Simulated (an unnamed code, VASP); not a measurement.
**InAs in VASP and in the unnamed code**

```
In As
1.0
    -0.06415    3.05154    3.05154
     3.05154   -0.06415    3.05154
     3.05154    3.05154   -0.06415
In As
1 1
Direct
  0.99828 0.99828 0.99828
  0.25172 0.25172 0.25172
```

Change from the starting cell: epitaxial_111 strain +2.0%.

Alike in both runs: task single point; functional r2SCAN; k mesh 8 × 8 × 8; occupations fermi-dirac, width 0.02 eV; no spin polarisation.

|  | VASP | unnamed code |
| --- | --- | --- |
| version | VASP 6.6.1 | unnamed code |
| potentials or method | VASP PAW PBE potentials, release 64 (In_d, As) | plane waves, PAW |
| plane-wave cutoff (eV) | 520 | 500 |
| valence electrons in the cell | 18 | 28 |

|  | VASP | unnamed code | unnamed code less VASP |
| --- | --- | --- | --- |
| pressure (GPa) | -1.5 | -1.5 | +0.01 |
| traceless stress, the component that is largest in VASP (GPa) | 0.73 | 0.73 | -0.004 |
| rms of the force components (eV/Å) | 0.003 | 0.003 | -0.0002 |

VASP's potentials were made for PBE, not for r2SCAN. Atom by atom the forces differ by 0.000 eV/Å (rms over components). VASP's potentials hold 18 valence electrons a cell and the unnamed code's 28, so a difference there can come from the potentials and not from the codes.

How long it took:

- unnamed code: 6.1 s of wall time on 2 threads of an AMD EPYC 7R13 (Zen 3), started by `dft run input.yaml --threads 2 --pin off --max-ram 20275MiB --backend cpu --events-out ev --progress --plain --runs-dir out`.

Each time is that of a single run on a host shared with other jobs, which can slow it. A time includes anything else that the run computed. The unnamed code was a development build.
